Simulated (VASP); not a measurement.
# AcCuGe (P-6m2) in VASP: single point with LDA

Aim: the single point of AcCuGe with LDA.

Program: VASP 6.6.1. These are calculated values, not measurements. Logs are shortened: lines on timing, memory, paths and dates and some standing lists are left out, and cuts for length are marked.

## 1. The cell of the first run

Symmetry: P-6m2, No. 187, hexagonal system. The conventional cell has a = 4.227 Å, b = 4.227 Å, c = 4.337 Å, α = 90.00°, β = 90.00°, γ = 120.00°. Within 4.4 Å of Ac (site symmetry -6m2) lie 6 Cu at 3.26 Å and 6 Ge at 3.26 Å and 8 Ac at 4.23 to 4.34 Å. Within 3.3 Å of Cu (site symmetry -6m2) lie 3 Ge at 2.44 Å and 6 Ac at 3.26 Å. Within 3.3 Å of Ge (site symmetry -6m2) lie 3 Cu at 2.44 Å and 6 Ac at 3.26 Å.

## 2. Single point, LDA

File POSCAR:

```
AcCuGe
1.0
    4.2268400896      0.0000000000      0.0000000000
   -2.1134200448      3.6605508954      0.0000000000
    0.0000000000      0.0000000000      4.3365517960
Ac Cu Ge
1 1 1
Direct
    0.0000000000      0.0000000000      0.0000000000
    0.6666666667      0.3333333333      0.5000000000
    0.3333333333      0.6666666667      0.5000000000
```

File INCAR.step1:

```
PREC = Accurate ; ENCUT = 520
EDIFF = 1E-6 ; ISMEAR = 0
SIGMA = 0.05 ; LREAL = F
LASPH = T ; NELM = 100
ALGO = Normal ; ISIF = 2
LWAVE = F ; LCHARG = T
LMAXMIX = 6 ; GGA = CA
NBANDS = 25
```

File KPOINTS.step1:

```
Automatic mesh
0
Gamma
  8 8 8
```

File INCAR.step2:

```
PREC = Accurate ; ENCUT = 520
EDIFF = 1E-6 ; ISMEAR = -5
SIGMA = 0.05 ; LREAL = F
LASPH = T ; NELM = 100
ALGO = Normal ; ISIF = 2
LWAVE = F ; LCHARG = F
LMAXMIX = 6 ; GGA = CA
LORBIT = 10 ; NBANDS = 25
NEDOS = 1001 ; ICHARG = 11
```

File KPOINTS.step2:

```
Automatic mesh
0
Gamma
  12 12 12
```

Potentials or basis: VASP PAW LDA potentials, release 64 (Ac, Cu, Ge_d).

The run is started by

```console
$ cat potpaw_LDA.64/Ac/POTCAR potpaw_LDA.64/Cu/POTCAR potpaw_LDA.64/Ge_d/POTCAR > POTCAR
$ cp INCAR.step1 INCAR
$ cp KPOINTS.step1 KPOINTS
$ mpirun -np 1 vasp_std > vasp.out
$ cp INCAR.step2 INCAR
$ cp KPOINTS.step2 KPOINTS
$ mpirun -np 1 vasp_std > vasp.out
```

OUTCAR:

```text
PREC = Accurate
   ENCUT = 520
   EDIFF = 1E-6
   ISMEAR = -5
   LREAL = F
   LASPH = T
   NELM = 100
   ISIF = 2
   GGA = CA
   LORBIT = 10
   ICHARG = 11

 ion  position               nearest neighbor table
   1  0.000  0.000  0.000-   3 3.26   3 3.26   3 3.26   3 3.26   3 3.26   3 3.26
   2  0.667  0.333  0.500-   3 2.44   3 2.44   3 2.44
   3  0.333  0.667  0.500-   2 2.44   2 2.44   2 2.44   1 3.26   1 3.26   1 3.26   1 3.26   1 3.26
                             1 3.26

  LATTYP: Found a hexagonal cell.
 ALAT       =     4.2268400896
 C/A-ratio  =     1.0259559633

  Lattice vectors:

 A1 = (   4.2268400896,   0.0000000000,   0.0000000000)
 A2 = (  -2.1134200448,   3.6605508954,   0.0000000000)
 A3 = (   0.0000000000,   0.0000000000,   4.3365517960)

Analysis of symmetry for initial positions (statically):
=====================================================================
 Subroutine PRICEL returns:
 Original cell was already a primitive cell.

 Routine SETGRP: Setting up the symmetry group for a
 hexagonal supercell.

 Subroutine GETGRP returns: Found 12 space group operations
 (whereof 12 operations were pure point group operations)
 out of a pool of 24 trial point group operations.

The static configuration has the point symmetry D_3h.

Analysis of symmetry for dynamics (positions and initial velocities):
=====================================================================
 Subroutine PRICEL returns:
 Original cell was already a primitive cell.

 Routine SETGRP: Setting up the symmetry group for a
 hexagonal supercell.

 Subroutine GETGRP returns: Found 12 space group operations
 (whereof 12 operations were pure point group operations)
 out of a pool of 24 trial point group operations.

The dynamic configuration has the point symmetry D_3h.

 Subroutine INISYM returns: Found 12 space group operations
 (whereof 12 operations are pure point group operations),
 and found     1 'primitive' translations

----------------------------------------------------------------------------------------

                                     Primitive cell

  volume of cell :      67.0976

  direct lattice vectors                    reciprocal lattice vectors
     4.226840090  0.000000000  0.000000000     0.236583353  0.136591462  0.000000000
    -2.113420045  3.660550895  0.000000000     0.000000000  0.273182925  0.000000000
     0.000000000  0.000000000  4.336551796     0.000000000  0.000000000  0.230597961

  length of vectors
     4.226840090  4.226840090  4.336551796     0.273182925  0.273182925  0.230597961

  position of ions in fractional coordinates (direct lattice)
     0.000000000  0.000000000  0.000000000
     0.666666667  0.333333333  0.500000000
     0.333333333  0.666666667  0.500000000

  ion indices of the primitive-cell ions
   primitive index   ion index
                 1           1
                 2           2
                 3           3

----------------------------------------------------------------------------------------

 KPOINTS: Automatic mesh

Automatic generation of k-mesh.
 Grid dimensions read from file:
 generate k-points for:   12   12   12

 Generating k-lattice:

  Cartesian coordinates                     Fractional coordinates (reciprocal lattice)
     0.019715279  0.011382622  0.000000000     0.083333333  0.000000000  0.000000000
     0.000000000  0.022765244  0.000000000     0.000000000  0.083333333  0.000000000
     0.000000000  0.000000000  0.019216497     0.000000000  0.000000000  0.083333333

  Length of vectors
     0.022765244  0.022765244  0.019216497

  Shift w.r.t. Gamma in fractional coordinates (k-lattice)
     0.000000000  0.000000000  0.000000000

 TETIRR: Found   1758 inequivalent tetrahedra from    10368

 Subroutine IBZKPT returns following result:
 ===========================================

 Found    133 irreducible k-points:

 Following reciprocal coordinates:
            Coordinates               Weight
  0.000000  0.000000  0.000000      1.000000
  0.083333  0.000000  0.000000      6.000000
  0.166667  0.000000  0.000000      6.000000
  0.250000  0.000000  0.000000      6.000000
  0.333333  0.000000  0.000000      6.000000
  0.416667  0.000000  0.000000      6.000000
[... 16 lines left out ...]
  0.250000  0.000000  0.083333     12.000000
  0.333333  0.000000  0.083333     12.000000
 [... further k-points ...]
   k-points           NKPTS =    133   k-points in BZ     NKDIM =    133   number of bands    NBANDS=     25
   number of dos      NEDOS =   1001   number of ions     NIONS =      3
   total plane-waves  NPLWV =  32768
   dimension x,y,z NGX =    32 NGY =   32 NGZ =   32
   dimension x,y,z NGXF=    64 NGYF=   64 NGZF=   64
   ions per type =               1   1   1
   NGX,Y,Z   is equivalent  to a cutoff of  12.59, 12.59, 12.27 a.u.
   NGXF,Y,Z  is equivalent  to a cutoff of  25.17, 25.17, 24.54 a.u.
 SYSTEM =  unknown system
   PREC   = accura    normal or accurate (medium, high low for compatibility)
   ISTART =      0    job   : 0-new  1-cont  2-samecut
   ICHARG =     11    charge: 1-file 2-atom 10-const
   ISPIN  =      1    spin polarized calculation?
   LNONCOLLINEAR =      F non collinear calculations
   LSORBIT =      F    spin-orbit coupling
   LASPH  =      T    aspherical Exc in radial PAW
   ENCUT  =  520.0 eV  38.22 Ry    6.18 a.u.   7.86  7.86  8.06*2*pi/ulx,y,z
   NELM   =    100;   NELMIN=  2; NELMDL=  0     # of ELM steps
   EDIFF  = 0.1E-05   stopping-criterion for ELM
   LREAL  =      F    real-space projection
   EDIFFG = 0.1E-04   stopping-criterion for IOM
   NSW    =      0    number of steps for IOM
   IBRION =     -1    ionic relax: 0-MD 1-quasi-New 2-CG
   NFREE  =      0    steps in history (QN), initial steepest desc. (CG)
   ISIF   =      2    stress and relaxation
   ISYM   =      2    0-nonsym 1-usesym 2-fastsym
   POTIM  = 0.5000    time-step for ionic-motion
   TEBEG  =    0.0;   TEEND  =   0.0 temperature during run
   PSTRESS=    0.0 pullay stress
   NELECT =      36.0000    total number of electrons
   NUPDOWN=      -1.0000    fix difference up-down
   EMIN   =  10.00;   EMAX   =-10.00  energy-range for DOS
   EFERMI =   0.00;   METHOD = LEGACY
   ISMEAR =    -5;   SIGMA  =   0.05  broadening in eV -4-tet -1-fermi 0-gaus
   EFERMI_NEDOS =   21; number of points for ismear=-14 and -15
   IALGO  =     38    algorithm
   IMIX   =      4    mixing-type and parameters
     AMIX     =   0.40;   BMIX     =  1.00
     AMIX_MAG =   1.60;   BMIX_MAG =  1.00
  volume/ion in A,a.u.               =      22.37       150.93
  Fermi-wavevector in a.u.,A,eV,Ry     =   1.330271  2.513847 24.077148  1.769620
  Thomas-Fermi vector in A             =   2.459370
   LORBIT       =     10    0 simple, 1 ext, 2 COOP (PROOUT), +10 PAW based schemes
   GGA     = CA    functional components
   LHFCALC =     F    Hartree Fock is set to
   AEXX    =    0.0000 exact exchange contribution
   IVDW    =     0    specifies the selected vdW correction
   LEPSILON=     F    determine dielectric tensor
   LRPA    =     F    only Hartree local field effects (RPA)
 non-spin polarized calculation
 Fermi weights with tetrahedron method with Bloechl corrections
  energy-cutoff  :      520.00
  volume of cell :       67.10
 maximum number of plane-waves:      1830
 NGX is ok and might be reduce to    32

 number of electron      35.9999986 magnetization

 Free energy of the ion-electron system (eV)
  ---------------------------------------------------
  ext. energy  EPLUGINS =         0.00000000
  ---------------------------------------------------
  free energy    TOTEN  =       -16.34975035 eV

  energy without entropy =      -16.34975035  energy(sigma->0) =      -16.34975035

 E-fermi :   7.0063     XC(G=0): -11.1829

 val. band max:        7.1398571919   @ k =   0.0000   0.0000   0.2500
 cond. band min:       6.9196264086   @ k =   0.4167   0.0000   0.0000
 fundamental gap:     -0.2202307833
 Fermi energy:         7.0063446835

 k-point     1 :       0.0000    0.0000    0.0000
  band No.  band energies     occupation
      1     -27.7568      2.00000
      2     -16.7211      2.00000
      3     -16.7211      2.00000
      4     -16.7182      2.00000
      5     -16.7151      2.00000
      6     -16.7151      2.00000
[... 17 lines left out ...]
     24      11.2787      0.00000
     25      12.0948      0.00000

 k-point     2 :       0.0833    0.0000    0.0000
  band No.  band energies     occupation
      1     -27.7545      2.00000
      2     -16.7212      2.00000
      3     -16.7209      2.00000
      4     -16.7180      2.00000
      5     -16.7153      2.00000
      6     -16.7151      2.00000
[... 17 lines left out ...]
     24      11.3788      0.00000
     25      12.1508      0.00000

 k-point     3 :       0.1667    0.0000    0.0000
  band No.  band energies     occupation
      1     -27.7484      2.00000
      2     -16.7214      2.00000
      3     -16.7203      2.00000
      4     -16.7175      2.00000
      5     -16.7159      2.00000
      6     -16.7153      2.00000
[... 17 lines left out ...]
     24      11.1691      0.00000
     25      12.2629      0.00000

 k-point     4 :       0.2500    0.0000    0.0000
  band No.  band energies     occupation
      1     -27.7400      2.00000
      2     -16.7218      2.00000
      3     -16.7195      2.00000
      4     -16.7168      2.00000
      5     -16.7167      2.00000
      6     -16.7154      2.00000
[... 17 lines left out ...]
     24      10.9893      0.00000
     25      12.6246      0.00000
[... 477 lines left out ...]
 k-point    22 :       0.1667    0.0000    0.0833
  band No.  band energies     occupation
      1     -27.7475      2.00000
      2     -16.7214      2.00000
      3     -16.7203      2.00000
      4     -16.7174      2.00000
      5     -16.7159      2.00000
      6     -16.7154      2.00000
[... 17 lines left out ...]
     24      11.5039      0.00000
     25      12.1535      0.00000

 k-point    23 :       0.2500    0.0000    0.0833
  band No.  band energies     occupation
      1     -27.7392      2.00000
      2     -16.7218      2.00000
      3     -16.7195      2.00000
      4     -16.7168      2.00000
      5     -16.7165      2.00000
      6     -16.7155      2.00000
[... 17 lines left out ...]
     24      11.3670      0.00000
     25      12.3752      0.00000

 k-point    24 :       0.3333    0.0000    0.0833
  band No.  band energies     occupation
      1     -27.7308      2.00000
      2     -16.7222      2.00000
      3     -16.7187      2.00000
      4     -16.7174      2.00000
      5     -16.7159      2.00000
      6     -16.7157      2.00000
[... 17 lines left out ...]
     24      11.8697      0.00000
     25      12.4675      0.00000

 [... further k-points ...]
[... 5 lines left out ...]
  --------------------------------------------------------------------------------------
  -------------------------------------------------------------------------------------
  Total        0.7238443      0.7238443      0.5373987      0.0000000      0.0000000      0.0000000
  in kB       17.2841864     17.2841864     12.8321787      0.0000000      0.0000000      0.0000000
  external PRESSURE =      15.8001839 kB  Pullay stress =       0.0000000 kB

 VOLUME and BASIS-vectors are now :
 -----------------------------------------------------------------------------
  energy-cutoff  :      520.00
  volume of cell :       67.10
      direct lattice vectors                 reciprocal lattice vectors
     4.226840090  0.000000000  0.000000000     0.236583353  0.136591462  0.000000000
    -2.113420045  3.660550895  0.000000000     0.000000000  0.273182925  0.000000000
     0.000000000  0.000000000  4.336551796     0.000000000  0.000000000  0.230597961

 POSITION                                       TOTAL-FORCE (eV/Angst)
 -----------------------------------------------------------------------------------
      0.00000      0.00000      0.00000         0.000000      0.000000      0.000000
      2.11342      1.22018      2.16828         0.000000     -0.000000      0.000000
     -0.00000      2.44037      2.16828        -0.000000      0.000000      0.000000
 -----------------------------------------------------------------------------------
    total drift:                                0.002102     -0.001213     -0.000000

  FREE ENERGIE OF THE ION-ELECTRON SYSTEM (eV)
  ---------------------------------------------------
  free  energy   TOTEN  =       -16.3497503483 eV

  energy  without entropy=      -16.3497503483  energy(sigma->0) =      -16.34975035

 total charge

# of ion       s       p       d       f       tot
--------------------------------------------------
    1        2.074   5.538   0.610   0.096   8.318
    2        0.510   0.396   9.153   0.000  10.060
    3        1.135   1.342  10.005   0.000  12.482
--------------------------------------------------
tot          3.720   7.276  19.768   0.096  30.860
```

It took 2.4 min on 1 thread of Intel Xeon Platinum 8488C (Sapphire Rapids), shared host; peak memory 0.38 GiB.

What came out:

- Valence electrons inside the program's atomic spheres: Ac 8.32; Cu 10.06; Ge 12.48

Caveat: spin-orbit coupling is left out, which moves the levels of the heavy elements.
